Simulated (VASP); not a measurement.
Input of a VASP 6.6.1 run:

Contents of INCAR:

```
SYSTEM = AlGa3N2
ALGO = Fast
EDIFF = 1E-6
EDIFFG = -0.01
ENCUT = 600
GGA = PE
IBRION = 2
ISIF = 3
ISMEAR = 0
KPAR = 4
LASPH = .TRUE.
LCHARG = .FALSE.
LREAL = .FALSE.
LWAVE = .FALSE.
NELM = 100
NSW = 100
PREC = Accurate
SIGMA = 0.1
```

File KPOINTS:

```
k-points
0
G
  12 12 12
  0 0 0
```

File POSCAR:

```
AlGa3N2
1.0
    2.7450372931      1.5848480201      4.6741372394
   -2.7450372931      1.5848480201      4.6741372394
    0.0000000000     -3.1696960402      4.6741372394
Al Ga N
1 3 2
Direct
    0.5000000000      0.5000000000      0.5000000000
    0.5000000000      0.5000000000      0.0000000000
    0.0000000000      0.5000000000      0.5000000000
    0.5000000000      0.0000000000      0.5000000000
    0.7507991464      0.7507991464      0.7507991464
    0.2492008536      0.2492008536      0.2492008536
```

Potentials or basis: VASP PAW PBE potentials, release 64 (Al, Ga_d, N).

The run is started by

```sh
$ cat potpaw_PBE.64/Al/POTCAR potpaw_PBE.64/Ga_d/POTCAR potpaw_PBE.64/N/POTCAR > POTCAR
$ mpirun -np 4 vasp_std > vasp.out
```

Question: What does it give for the band gap on the k mesh?

Answer: Zero (bands 26 and 27 overlap by 1.48 eV).

Forces on the atoms (eV/Å):
```
Al   0.000  0.000  0.000
Ga   0.000  0.000  0.000
Ga   0.000  0.000  0.000
Ga   0.000  0.000  0.000
N    0.000  0.000  0.003
N    0.000  0.000 -0.003
```

Caveat: the relaxation stopped at its first step, so nothing moved.

The PBE cell relaxation behind this (6 atoms in its input) needed 9.9 min of wall time on 4 MPI ranks of virtual AMD Turin. The host was shared with other jobs, which can slow a run.
